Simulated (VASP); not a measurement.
# WSe2 (g.a) in VASP: single point with PBEsol+D3(BJ)

Aim: the single point of WSe2 (g.a) with PBEsol+D3(BJ).

All numbers are computed with VASP 6.6.1; they aren't measurements. Logs are shortened: lines on timing, memory, paths and dates and some standing lists are left out, and cuts for length are marked.

### Step 1. The cell of the first run

The cell holds a slab with vacuum, 3 atoms: a = 3.298 Å, b = 3.298 Å, c = 21.560 Å, α = 90.00°, β = 90.00°, γ = 120.00°.

### Step 2. Single point, PBEsol+D3(BJ)

INCAR reads:

```
SYSTEM = WSe2
  PREC = Accurate
  ENCUT = 400
  EDIFF = 1E-6
  ISMEAR = 0
  SIGMA = 0.04
  LREAL = .False.
  LASPH = .True.
  NELM = 120
  ALGO = Normal
  ISIF = 2
  LWAVE = .False.
  LCHARG = .True.
  LDIPOL = .True.
  IDIPOL = 3
  DIPOL = 0.5 0.5 0.427
  GGA = PS
  IVDW = 12
  LELF = .True.
  LVHAR = .True.
  LVACPOTAV = .True.
  NBANDS = 20
  GGA_COMPAT = .False.
  NELMDL = -8
```

KPOINTS reads:

```
Automatic mesh
0
Gamma
  12 12 1
  0 0 0
```

POSCAR reads:

```
WSe2
1.0
    3.2979551682      0.0000000000      0.0000000000
   -1.6489775841      2.8561129562      0.0000000000
    0.0000000000      0.0000000000     21.5600000000
Se W
2 1
Direct
    0.6666666667      0.3333333333      0.3502358086
    0.6666666667      0.3333333333      0.5040370513
    0.3333333333      0.6666666667      0.4271528106
```

Potentials or basis: VASP PAW PBE potentials, release 64 (Se, W_sv).

Command:

```sh
$ cat potpaw_PBE.64/Se/POTCAR potpaw_PBE.64/W_sv/POTCAR > POTCAR
$ mpirun -np 1 vasp_std > vasp.out
```

OUTCAR:

```text
SYSTEM = WSe2
   PREC = Accurate
   ENCUT = 400
   EDIFF = 1E-6
   ISMEAR = 0
   LREAL = .False.
   LASPH = .True.
   NELM = 120
   ISIF = 2
   GGA = PS
   IVDW = 12
   NELMDL = -8
 IVDW          = 12

 ion  position               nearest neighbor table
   1  0.667  0.333  0.350-   3 2.52   3 2.52   3 2.52
   2  0.667  0.333  0.504-   3 2.52   3 2.52   3 2.52
   3  0.333  0.667  0.427-   2 2.52   2 2.52   2 2.52   1 2.52   1 2.52   1 2.52

  LATTYP: Found a hexagonal cell.
 ALAT       =     3.2979551682
 C/A-ratio  =     6.5373841973

  Lattice vectors:

 A1 = (   3.2979551682,   0.0000000000,   0.0000000000)
 A2 = (  -1.6489775841,   2.8561129562,   0.0000000000)
 A3 = (   0.0000000000,   0.0000000000,  21.5600000000)

Analysis of symmetry for initial positions (statically):
=====================================================================
 Subroutine PRICEL returns:
 Original cell was already a primitive cell.

 Routine SETGRP: Setting up the symmetry group for a
 hexagonal supercell.

 Subroutine GETGRP returns: Found  6 space group operations
 (whereof  6 operations were pure point group operations)
 out of a pool of 24 trial point group operations.

The static configuration has the point symmetry C_3v.

Analysis of symmetry for dynamics (positions and initial velocities):
=====================================================================
 Subroutine PRICEL returns:
 Original cell was already a primitive cell.

 Routine SETGRP: Setting up the symmetry group for a
 hexagonal supercell.

 Subroutine GETGRP returns: Found  6 space group operations
 (whereof  6 operations were pure point group operations)
 out of a pool of 24 trial point group operations.

The dynamic configuration has the point symmetry C_3v.

 Subroutine INISYM returns: Found  6 space group operations
 (whereof  6 operations are pure point group operations),
 and found     1 'primitive' translations

----------------------------------------------------------------------------------------

                                     Primitive cell

  volume of cell :     203.0808

  direct lattice vectors                    reciprocal lattice vectors
     3.297955168  0.000000000  0.000000000     0.303218191  0.175063104  0.000000000
    -1.648977584  2.856112956  0.000000000     0.000000000  0.350126208  0.000000000
     0.000000000  0.000000000 21.560000000     0.000000000  0.000000000  0.046382189

  length of vectors
     3.297955168  3.297955168 21.560000000     0.350126208  0.350126208  0.046382189

  position of ions in fractional coordinates (direct lattice)
     0.666666667  0.333333333  0.350235809
     0.666666667  0.333333333  0.504037051
     0.333333333  0.666666667  0.427152811

  ion indices of the primitive-cell ions
   primitive index   ion index
                 1           1
                 2           2
                 3           3

----------------------------------------------------------------------------------------

 KPOINTS: Automatic mesh

Automatic generation of k-mesh.
 Grid dimensions read from file:
 generate k-points for:   12   12    1

 Generating k-lattice:

  Cartesian coordinates                     Fractional coordinates (reciprocal lattice)
     0.025268183  0.014588592  0.000000000     0.083333333 -0.000000000  0.000000000
     0.000000000  0.029177184  0.000000000     0.000000000  0.083333333  0.000000000
     0.000000000  0.000000000  0.046382189     0.000000000  0.000000000  1.000000000

  Length of vectors
     0.029177184  0.029177184  0.046382189

  Shift w.r.t. Gamma in fractional coordinates (k-lattice)
     0.000000000  0.000000000  0.000000000

 Subroutine IBZKPT returns following result:
 ===========================================

 Found     19 irreducible k-points:

 Following reciprocal coordinates:
            Coordinates               Weight
  0.000000  0.000000  0.000000      1.000000
  0.083333  0.000000  0.000000      6.000000
  0.166667 -0.000000  0.000000      6.000000
  0.250000  0.000000  0.000000      6.000000
  0.333333  0.000000  0.000000      6.000000
  0.416667 -0.000000  0.000000      6.000000
[... 11 lines left out ...]
  0.333333  0.250000  0.000000     12.000000
  0.333333  0.333333  0.000000      2.000000
   k-points           NKPTS =     19   k-points in BZ     NKDIM =     19   number of bands    NBANDS=     20
   number of dos      NEDOS =    301   number of ions     NIONS =      3
   total plane-waves  NPLWV =  82944
   dimension x,y,z NGX =    24 NGY =   24 NGZ =  144
   dimension x,y,z NGXF=    48 NGYF=   48 NGZF=  288
   ions per type =               2   1
   NGX,Y,Z   is equivalent  to a cutoff of  12.10, 12.10, 11.10 a.u.
   NGXF,Y,Z  is equivalent  to a cutoff of  24.20, 24.20, 22.21 a.u.
 SYSTEM =  WSe2
   PREC   = accura    normal or accurate (medium, high low for compatibility)
   ISTART =      0    job   : 0-new  1-cont  2-samecut
   ICHARG =      2    charge: 1-file 2-atom 10-const
   ISPIN  =      1    spin polarized calculation?
   LNONCOLLINEAR =      F non collinear calculations
   LSORBIT =      F    spin-orbit coupling
   LASPH  =      T    aspherical Exc in radial PAW
   ENCUT  =  400.0 eV  29.40 Ry    5.42 a.u.   5.38  5.38 35.16*2*pi/ulx,y,z
   NELM   =    120;   NELMIN=  2; NELMDL= -8     # of ELM steps
   EDIFF  = 0.1E-05   stopping-criterion for ELM
   LREAL  =      F    real-space projection
   EDIFFG = 0.1E-04   stopping-criterion for IOM
   NSW    =      0    number of steps for IOM
   IBRION =     -1    ionic relax: 0-MD 1-quasi-New 2-CG
   NFREE  =      0    steps in history (QN), initial steepest desc. (CG)
   ISIF   =      2    stress and relaxation
   ISYM   =      2    0-nonsym 1-usesym 2-fastsym
   POTIM  = 0.5000    time-step for ionic-motion
   TEBEG  =    0.0;   TEEND  =   0.0 temperature during run
   PSTRESS=    0.0 pullay stress
   NELECT =      26.0000    total number of electrons
   NUPDOWN=      -1.0000    fix difference up-down
   EMIN   =  10.00;   EMAX   =-10.00  energy-range for DOS
   EFERMI =   0.00;   METHOD = LEGACY
   ISMEAR =     0;   SIGMA  =   0.04  broadening in eV -4-tet -1-fermi 0-gaus
   EFERMI_NEDOS =   21; number of points for ismear=-14 and -15
   IALGO  =     38    algorithm
   IMIX   =      4    mixing-type and parameters
     AMIX     =   0.40;   BMIX     =  1.00
     AMIX_MAG =   1.60;   BMIX_MAG =  1.00
  volume/ion in A,a.u.               =      67.69       456.82
  Fermi-wavevector in a.u.,A,eV,Ry     =   0.825106  1.559224  9.262841  0.680800
  Thomas-Fermi vector in A             =   1.936907
   LORBIT       =      0    0 simple, 1 ext, 2 COOP (PROOUT), +10 PAW based schemes
   GGA     = PS    functional components
   LHFCALC =     F    Hartree Fock is set to
   AEXX    =    0.0000 exact exchange contribution
   IVDW    =    12    specifies the selected vdW correction
   LEPSILON=     F    determine dielectric tensor
   LRPA    =     F    only Hartree local field effects (RPA)
 non-spin polarized calculation
 Gauss-broadening in eV      SIGMA  =   0.04
  energy-cutoff  :      400.00
  volume of cell :      203.08
 maximum number of plane-waves:      3755
 NGX is ok and might be reduce to    24
   NGX = 11   NGY = 11   NGZ = 71

 dipolmoment           0.000000      0.000000     -0.000137 electrons x Angstroem

 number of electron      25.9999991 magnetization

 dipolmoment           0.000000      0.000000      0.000028 electrons x Angstroem

 Free energy of the ion-electron system (eV)
  ---------------------------------------------------
  ext. energy  EPLUGINS =         0.00000000
  ---------------------------------------------------
  free energy    TOTEN  =       -23.22826982 eV

  energy without entropy =      -23.22826982  energy(sigma->0) =      -23.22826982

 E-fermi :  -1.6880     XC(G=0):  -3.7391

 val. band max:       -1.8911926571   @ k =   0.3333   0.3333   0.0000
 cond. band min:      -0.3234285758   @ k =   0.3333   0.3333   0.0000
 fundamental gap:      1.5677640813
 Fermi energy:        -1.6879543551

 k-point     1 :       0.0000    0.0000    0.0000
  band No.  band energies     occupation
      1     -75.8539      2.00000
      2     -40.1005      2.00000
      3     -39.9795      2.00000
      4     -39.9795      2.00000
      5     -16.7209      2.00000
      6     -15.3926      2.00000
[... 12 lines left out ...]
     19       3.0272      0.00000
     20       3.2806      0.00000

 k-point     2 :       0.0833    0.0000    0.0000
  band No.  band energies     occupation
      1     -75.8532      2.00000
      2     -40.0975      2.00000
      3     -39.9951      2.00000
      4     -39.9831      2.00000
      5     -16.6159      2.00000
      6     -15.3416      2.00000
[... 12 lines left out ...]
     19       3.1648      0.00000
     20       3.5360      0.00000

 k-point     3 :       0.1667   -0.0000    0.0000
  band No.  band energies     occupation
      1     -75.8514      2.00000
      2     -40.0893      2.00000
      3     -40.0376      2.00000
      4     -39.9931      2.00000
      5     -16.3150      2.00000
      6     -15.1960      2.00000
[... 12 lines left out ...]
     19       3.5523      0.00000
     20       4.0257      0.00000

 k-point     4 :       0.2500    0.0000    0.0000
  band No.  band energies     occupation
      1     -75.8489      2.00000
      2     -40.0952      2.00000
      3     -40.0781      2.00000
      4     -40.0067      2.00000
      5     -15.8627      2.00000
      6     -14.9794      2.00000
[... 314 lines left out ...]
 k-point    18 :       0.3333    0.2500    0.0000
  band No.  band energies     occupation
      1     -75.8429      2.00000
      2     -40.1693      2.00000
      3     -40.0998      2.00000
      4     -40.0514      2.00000
      5     -14.5092      2.00000
      6     -14.3359      2.00000
[... 12 lines left out ...]
     19       5.2353      0.00000
     20       6.5843      0.00000

 k-point    19 :       0.3333    0.3333    0.0000
  band No.  band energies     occupation
      1     -75.8426      2.00000
      2     -40.1519      2.00000
      3     -40.1268      2.00000
      4     -40.0499      2.00000
      5     -14.4206      2.00000
      6     -14.2899      2.00000
[... 12 lines left out ...]
     19       4.5641      0.00000
     20       6.8360      0.00000

------------------------ aborting loop because EDIFF is reached ----------------------------------------

 Edisp (eV)   -0.84850

 E8    (eV) :    -0.5914

  FORCE on cell =-STRESS in cart. coord.  units (eV):
  Direction    XX          YY          ZZ          XY          YZ          ZX
  --------------------------------------------------------------------------------------
  -------------------------------------------------------------------------------------
  Total      -1.38819    -1.38819     0.21877    -0.00000     0.00000     0.00000
  in kB     -10.95189   -10.95189     1.72592    -0.00000     0.00000     0.00000
  external pressure =       -6.73 kB  Pullay stress =        0.00 kB

 VOLUME and BASIS-vectors are now :
 -----------------------------------------------------------------------------
  energy-cutoff  :      400.00
  volume of cell :      203.08
      direct lattice vectors                 reciprocal lattice vectors
     3.297955168  0.000000000  0.000000000     0.303218191  0.175063104  0.000000000
    -1.648977584  2.856112956  0.000000000     0.000000000  0.350126208  0.000000000
     0.000000000  0.000000000 21.560000000     0.000000000  0.000000000  0.046382189

 POSITION                                       TOTAL-FORCE (eV/Angst)
 -----------------------------------------------------------------------------------
      1.64898      0.95204      7.55108        -0.000000     -0.000000     -0.071079
      1.64898      0.95204     10.86704         0.000000      0.000000      0.081590
     -0.00000      1.90408      9.20941         0.000000     -0.000000     -0.010511
 -----------------------------------------------------------------------------------
    total drift:                                0.000000     -0.000000      0.000060

  FREE ENERGIE OF THE ION-ELECTRON SYSTEM (eV)
  ---------------------------------------------------
  free  energy   TOTEN  =       -24.0767662088 eV

  energy  without entropy=      -24.0767662088  energy(sigma->0) =      -24.07676621

 vacuum level on the upper side and lower side of the slab         3.295         3.294
```

Run time: 92 s. Hardware: 1 thread of Intel Xeon 6975P-C, shared host; peak memory 0.29 GiB.

What came out:

```
Free energy                : -24.0768 eV
Largest force              : 0.082 eV/Å
Band gap on the k mesh     : 1.57 eV, direct
Dispersion energy per atom : -0.283 eV
```

Forces on the atoms (eV/Å):
```
Se   0.000  0.000 -0.071
Se   0.000  0.000  0.082
W    0.000  0.000 -0.011
```

Levels at points of the mesh, in eV from the valence-band top:
```
           k point  band 11  band 12  band 13  band 14  band 15  band 16
(0.00, 0.00, 0.00)    -1.26    -1.26    -0.29     3.00     3.00     3.22
(0.50, 0.00, 0.00)    -2.08    -0.99    -0.93     2.42     2.80     3.76
```

Caveat: the PAW data sets were made with another functional, which shifts forces and pressure a little; spin-orbit coupling is left out, which moves the levels of the heavy elements.
